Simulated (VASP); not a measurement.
# BP (F-43m) in VASP: a series of runs

Runs on BP. Level: LDA. Tasks: vibrations by perturbation theory, elastic constants.

Program: VASP 6.6.1. These are calculated values, not measurements. Logs are shortened: lines on timing, memory, paths and dates and some standing lists are left out, and cuts for length are marked.

## (1) The cell of the first run

It takes space group F-43m (No. 216, cubic). Conventional cell: a = 4.211 Å, b = 4.211 Å, c = 4.211 Å, α = 90.00°, β = 90.00°, γ = 90.00°. Within 2.4 Å of B (site symmetry -43m) lie 4 P at 1.82 Å. Within 2.4 Å of P (site symmetry -43m) lie 4 B at 1.82 Å.

## (2) Vibrations by perturbation theory, LDA

Input file INCAR:

```
SYSTEM = BP
  PREC = Accurate
  ENCUT = 520
  EDIFF = 1E-8
  ISMEAR = 0
  SIGMA = 0.01
  LREAL = .FALSE.
  LASPH = .TRUE.
  NELM = 100
  ALGO = Normal
  ISIF = 2
  LWAVE = .FALSE.
  LCHARG = .FALSE.
  NBANDS = 11
  IBRION = 8
  NSW = 1
  LEPSILON = .TRUE.
```

Input file KPOINTS:

```
regular mesh
0
G
  12 12 12
  0 0 0
```

Input file POSCAR:

```
BP
1.0
    0.0000000000      2.1055000000      2.1055000000
    2.1055000000      0.0000000000      2.1055000000
    2.1055000000      2.1055000000      0.0000000000
B P
1 1
Direct
    0.0000000000      0.0000000000      0.0000000000
    0.2500000000      0.2500000000      0.2500000000
```

Potentials or basis: VASP PAW LDA potentials, release 64 (B, P).

The run is started by

```console
cat potpaw_LDA.64/B/POTCAR potpaw_LDA.64/P/POTCAR > POTCAR
mpirun -np 1 vasp_std > vasp.out
```

OUTCAR:

```text
SYSTEM = BP
   PREC = Accurate
   ENCUT = 520
   EDIFF = 1E-8
   ISMEAR = 0
   LREAL = .FALSE.
   LASPH = .TRUE.
   NELM = 100
   ISIF = 2
   IBRION = 8
   NSW = 1
   LEPSILON = .TRUE.

 ion  position               nearest neighbor table
   1  0.000  0.000  0.000-   2 1.82   2 1.82   2 1.82   2 1.82
   2  0.250  0.250  0.250-   1 1.82   1 1.82   1 1.82   1 1.82

  LATTYP: Found a face centered cubic cell.
 ALAT       =     4.2110000000

  Lattice vectors:

 A1 = (   0.0000000000,   2.1055000000,   2.1055000000)
 A2 = (   2.1055000000,   0.0000000000,   2.1055000000)
 A3 = (   2.1055000000,   2.1055000000,   0.0000000000)

Analysis of symmetry for initial positions (statically):
=====================================================================
 Subroutine PRICEL returns:
 Original cell was already a primitive cell.

 Routine SETGRP: Setting up the symmetry group for a
 face centered cubic supercell.

 Subroutine GETGRP returns: Found 24 space group operations
 (whereof 24 operations were pure point group operations)
 out of a pool of 48 trial point group operations.

The static configuration has the point symmetry T_d .

Analysis of symmetry for dynamics (positions and initial velocities):
=====================================================================
 Subroutine PRICEL returns:
 Original cell was already a primitive cell.

 Routine SETGRP: Setting up the symmetry group for a
 face centered cubic supercell.

 Subroutine GETGRP returns: Found 24 space group operations
 (whereof 24 operations were pure point group operations)
 out of a pool of 48 trial point group operations.

The dynamic configuration has the point symmetry T_d .

 Subroutine INISYM returns: Found 24 space group operations
 (whereof 24 operations are pure point group operations),
 and found     1 'primitive' translations

----------------------------------------------------------------------------------------

[... 569 lines left out ...]
 MACROSCOPIC STATIC DIELECTRIC TENSOR (including local field effects in DFT)
 ------------------------------------------------------
           9.236130     0.000000    -0.000000
          -0.000000     9.236130    -0.000000
           0.000000     0.000000     9.236130
 ------------------------------------------------------

 PIEZOELECTRIC TENSOR (including local field effects)  for field in x, y, z        (e  Angst)
          XX          YY          ZZ          XY          YZ          ZX
  --------------------------------------------------------------------------------
  x     0.00000     0.00000     0.00000     0.00000     0.60544     0.00000
  y     0.00000     0.00000    -0.00000     0.00000     0.00000     0.60544
  z     0.00000     0.00000    -0.00000     0.60544     0.00000     0.00000

 PIEZOELECTRIC TENSOR (including local field effects)  for field in x, y, z        (C/m^2)
          XX          YY          ZZ          XY          YZ          ZX
  --------------------------------------------------------------------------------
  x     0.00000     0.00000     0.00000     0.00000     0.51962     0.00000
  y     0.00000     0.00000    -0.00000     0.00000     0.00000     0.51962
  z     0.00000     0.00000    -0.00000     0.51962     0.00000     0.00000

 BORN EFFECTIVE CHARGES (including local field effects) (in |e|, cummulative output)
 ---------------------------------------------------------------------------------
 ion    1
    1    -1.26245     0.00000     0.00000
    2     0.00000    -1.26245     0.00000
    3     0.00000     0.00000    -1.26245
 ion    2
    1     1.26245     0.00000     0.00000
    2     0.00000     1.26245     0.00000
    3     0.00000     0.00000     1.26245

 INTERNAL STRAIN TENSOR FOR ION    2 for displacements in x,y,z  (eV/Angst):
          X           Y           Z          XY          YZ          ZX
  --------------------------------------------------------------------------------
  x     0.00000     0.00000     0.00000     0.00000   -17.79930     0.00000
  y    -0.00000     0.00000    -0.00000     0.00000     0.00000   -17.79930
  z     0.00000     0.00000     0.00000   -17.79930     0.00000     0.00000

 SECOND DERIVATIVES (NOT SYMMETRIZED)
 ------------------------------------
               1X          1Y          1Z          2X          2Y          2Z
  1X   -28.883242    0.000000    0.000000   28.883242    0.000000    0.000000
  1Y     0.000000  -28.883242    0.000000    0.000000   28.883242    0.000000
  1Z     0.000000    0.000000  -28.883242    0.000000    0.000000   28.883242
  2X    28.888837    0.000000    0.000000  -28.888837    0.000000    0.000000
  2Y     0.000000   28.888837    0.000000    0.000000  -28.888837    0.000000
  2Z     0.000000    0.000000   28.888837    0.000000    0.000000  -28.888837

 Eigenvectors and eigenvalues of the dynamical matrix
 ----------------------------------------------------

   1 f  =   29.679953 THz   186.484642 2PiTHz  990.016651 cm-1   122.746366 meV
             X         Y         Z           dx          dy          dz
      0.000000  0.000000  0.000000    -0.860949    0.000000    0.000000
      1.052750  1.052750  1.052750     0.508691    0.000000    0.000000
[... 21 lines left out ...]
   6 f/i=    0.001259 THz     0.007909 2PiTHz    0.041990 cm-1     0.005206 meV
             X         Y         Z           dx          dy          dz
      0.000000  0.000000  0.000000     0.000000    0.000000   -0.508691
      1.052750  1.052750  1.052750     0.000000    0.000000   -0.860949

--------------------------------------------------------------------------------------------------------

 MACROSCOPIC STATIC DIELECTRIC TENSOR IONIC CONTRIBUTION
 ------------------------------------------------------
           0.534826    -0.000000     0.000000
          -0.000000     0.534826    -0.000000
           0.000000    -0.000000     0.534826
 ------------------------------------------------------

 ELASTIC MODULI CONTR FROM IONIC RELAXATION (kBar)
 Direction    XX          YY          ZZ          XY          YZ          ZX
 --------------------------------------------------------------------------------
 XX          -0.0000     -0.0000     -0.0000      0.0000      0.0000     -0.0000
 YY          -0.0000     -0.0000     -0.0000      0.0000      0.0000      0.0000
 ZZ          -0.0000     -0.0000     -0.0000      0.0000      0.0000     -0.0000
 XY           0.0000      0.0000      0.0000   -970.3449     -0.0000      0.0000
 YZ           0.0000      0.0000      0.0000     -0.0000   -970.3449      0.0000
 ZX          -0.0000      0.0000     -0.0000      0.0000      0.0000   -970.3449
 --------------------------------------------------------------------------------

 PIEZOELECTRIC TENSOR IONIC CONTR  for field in x, y, z        (C/m^2)
          XX          YY          ZZ          XY          YZ          ZX
  --------------------------------------------------------------------------------
  x     0.00000     0.00000     0.00000    -0.00000    -0.67786     0.00000
  y    -0.00000     0.00000    -0.00000     0.00000     0.00000    -0.67786
  z     0.00000     0.00000     0.00000    -0.67786    -0.00000     0.00000
```

Wall time 2.8 min (1 thread of Intel Xeon Platinum 8488C (Sapphire Rapids), shared host); peak memory 0.24 GiB.

What came out:

* Electronic dielectric tensor (diagonal): 9.24
* Born charges (mean of the diagonal): B -1.26; P +1.26 e
* Highest phonon frequency at Γ, LO-TO splitting left out: 990 cm⁻¹

Phonon frequencies in cm⁻¹ (negative: imaginary):
```tsv
q point	frequencies
(0.000, 0.000, 0.000)	0 0 0 990 990 990
```

Electronic dielectric tensor:
```
9.24 0.00 0.00
0.00 9.24 0.00
0.00 0.00 9.24
```

Born effective charge tensors (e):
atom 1, B
```
-1.26  0.00  0.00
 0.00 -1.26  0.00
 0.00  0.00 -1.26
```
atom 2, P
```
1.26 0.00 0.00
0.00 1.26 0.00
0.00 0.00 1.26
```

Caveat: the cell stands under pressure or tension, which shifts response properties.

## (3) Elastic constants, LDA

This run uses another cell than the first one, of 11.55 Å³/atom.

Input file INCAR:

```
ALGO = Normal
EDIFF = 1E-8
ENCUT = 600
GGA = CA
IBRION = 6
ISIF = 3
ISMEAR = 0
LASPH = T
LCHARG = F
LREAL = F
LWAVE = F
NBANDS = 11
NELM = 80
NFREE = 2
NSW = 1
POTIM = 0.015
PREC = Accurate
SIGMA = 0.01
```

Input file KPOINTS:

```
k-points
0
Gamma
  10 10 10
```

Input file POSCAR:

```
BP
1.0
    0.0000000000      2.2607000000      2.2607000000
    2.2607000000      0.0000000000      2.2607000000
    2.2607000000      2.2607000000      0.0000000000
B P
1 1
Direct
    0.0000000000      0.0000000000      0.0000000000
    0.2500000000      0.2500000000      0.2500000000
```

Potentials or basis: VASP PAW LDA potentials, release 64 (B, P).

The run is started by

```console
cat potpaw_LDA.64/B/POTCAR potpaw_LDA.64/P/POTCAR > POTCAR
mpirun -np 1 vasp_std > vasp.out
```

It took 8.9 min on 1 thread of Intel Xeon Platinum 8488C (Sapphire Rapids), shared host; peak memory 0.26 GiB.

Results (log left out):

| Property | Result |
| --- | --- |
| Elastic constants C11, C12, C44 | 342, 72, 188 GPa |
| Voigt bulk modulus | 162 GPa |
| Highest phonon frequency at Γ, LO-TO splitting left out | 802 cm⁻¹ |

Phonon frequencies in cm⁻¹ (negative: imaginary):
```tsv
q point	frequencies
(0.000, 0.000, 0.000)	0 0 0 802 802 802
```

Elastic tensor in Voigt notation (GPa, in the Cartesian axes of the cell as first typed):
```
342  72  72   0   0   0
 72 342  72   0   0   0
 72  72 342   0   0   0
  0   0   0 188   0   0
  0   0   0   0 188   0
  0   0   0   0   0 188
```

Clamped-ion elastic tensor (GPa):
```
342  72  72   0   0   0
 72 342  72   0   0   0
 72  72 342   0   0   0
  0   0   0 206   0   0
  0   0   0   0 206   0
  0   0   0   0   0 206
```

On the elastic constants: the cell is under a tension of 3.6 GPa (a pressure of −3.6 GPa), the mean of the first three numbers on the first "in kB" line of OUTCAR. By the convention of its IBRION = 6 tables, VASP leaves the pressure out of the nine constants of the upper-left block (C11, C12, …, C33). The slopes of stress against strain, which give the moduli and decide stability, include it. So 3.6 GPa was taken from those nine, and the others, such as C44, are unchanged. That makes C11 342 GPa in place of 346, and the Voigt bulk modulus 162 GPa in place of 166.

Caveat: the cell is under stress, which shifts elastic constants.

## (4) Elastic constants, LDA

This run uses another cell than the first one, of 12.30 Å³/atom.

Input file INCAR:

```
SYSTEM = BP
  ALGO = Normal
  EDIFF = 1E-8
  ENCUT = 600
  IBRION = 6
  ISIF = 3
  ISMEAR = 0
  LASPH = .True.
  LCHARG = .True.
  LREAL = .False.
  LWAVE = .False.
  NBANDS = 11
  NELM = 60
  NFREE = 2
  NSW = 1
  POTIM = 0.015
  PREC = Accurate
  SIGMA = 0.01
```

Input file KPOINTS:

```
k-points
0
Gamma
  10 10 10
  0 0 0
```

Input file POSCAR:

```
BP
1.0
    0.0000000000      2.3085000000      2.3085000000
    2.3085000000      0.0000000000      2.3085000000
    2.3085000000      2.3085000000      0.0000000000
B P
1 1
Direct
    0.0000000000      0.0000000000      0.0000000000
    0.2500000000      0.2500000000      0.2500000000
```

The run is started by

```console
cat potpaw_LDA.64/B/POTCAR potpaw_LDA.64/P/POTCAR > POTCAR
mpirun -np 1 vasp_std > vasp.out
```

Run time: 7.9 min. Hardware: 1 thread of Intel Xeon Platinum 8488C (Sapphire Rapids), shared host; peak memory 0.27 GiB.

The run converged. Its results:

```yaml
Elastic_constants_C11_C12_C44: 296, 41, 165 GPa
Voigt_bulk_modulus: 126 GPa
Highest_phonon_frequency_at_Γ_LO-TO_splitting_left_out: 753 cm⁻¹
```

Phonon frequencies in cm⁻¹ (negative: imaginary):
| q point | frequencies |
| --- | --- |
| (0.000, 0.000, 0.000) | 0 0 0 753 753 753 |

Elastic tensor in Voigt notation (GPa, in the Cartesian axes of the cell as first typed):
```
296  41  41   0   0   0
 41 296  41   0   0   0
 41  41 296   0   0   0
  0   0   0 165   0   0
  0   0   0   0 165   0
  0   0   0   0   0 165
```

Clamped-ion elastic tensor (GPa):
```
296  41  41   0   0   0
 41 296  41   0   0   0
 41  41 296   0   0   0
  0   0   0 174   0   0
  0   0   0   0 174   0
  0   0   0   0   0 174
```

On the elastic constants: here the cell is under a tension of 12.6 GPa (a pressure of −12.6 GPa), so 12.6 GPa was taken from the nine constants of the upper-left block (C11, C12, …, C33). That makes C11 296 GPa in place of 309, and the Voigt bulk modulus 126 GPa in place of 138.

Caveat: the cell is under stress, which shifts elastic constants.

## (5) Elastic constants, LDA

Input file INCAR:

```
PREC = Accurate
ENCUT = 600
EDIFF = 1E-8
ISMEAR = 0
SIGMA = 0.01
LREAL = F
LASPH = T
NELM = 100
ALGO = Normal
ISIF = 3
LWAVE = F
LCHARG = F
NBANDS = 11
IBRION = 6
NFREE = 2
POTIM = 0.015
NSW = 1
```

Input file KPOINTS:

```
regular mesh
0
Gamma
  12 12 12
```

Input file POSCAR:

```
BP
1.0
    0.0000000000      2.1055000000      2.1055000000
    2.1055000000      0.0000000000      2.1055000000
    2.1055000000      2.1055000000      0.0000000000
B P
1 1
Direct
    0.0000000000      0.0000000000      0.0000000000
    0.2500000000      0.2500000000      0.2500000000
```

The run is started by

```console
cat potpaw_LDA.64/B/POTCAR potpaw_LDA.64/P/POTCAR > POTCAR
mpirun -np 1 vasp_std > vasp.out
```

Wall time 5.2 min (1 thread of Intel Xeon Platinum 8488C (Sapphire Rapids), shared host); peak memory 0.3 GiB.

The run converged. Its results:

- Elastic constants C11, C12, C44: 543, 235, 257 GPa
- Voigt bulk modulus: 337 GPa
- Highest phonon frequency at Γ, LO-TO splitting left out: 990 cm⁻¹

Phonon frequencies in cm⁻¹ (negative: imaginary):
```
              q point        frequencies
(0.000, 0.000, 0.000)  0 0 0 990 990 990
```

Elastic tensor in Voigt notation (GPa, in the Cartesian axes of the cell as first typed):
```
543 235 235   0   0   0
235 543 235   0   0   0
235 235 543   0   0   0
  0   0   0 257   0   0
  0   0   0   0 257   0
  0   0   0   0   0 257
```

Clamped-ion elastic tensor (GPa):
```
543 235 235   0   0   0
235 543 235   0   0   0
235 235 543   0   0   0
  0   0   0 359   0   0
  0   0   0   0 359   0
  0   0   0   0   0 359
```

On the elastic constants: here the cell is under a pressure of 48.0 GPa, so 48.0 GPa was added to the nine constants of the upper-left block (C11, C12, …, C33). That makes C11 543 GPa in place of 494, and the Voigt bulk modulus 337 GPa in place of 289.

Caveat: the cell is under stress, which shifts elastic constants.
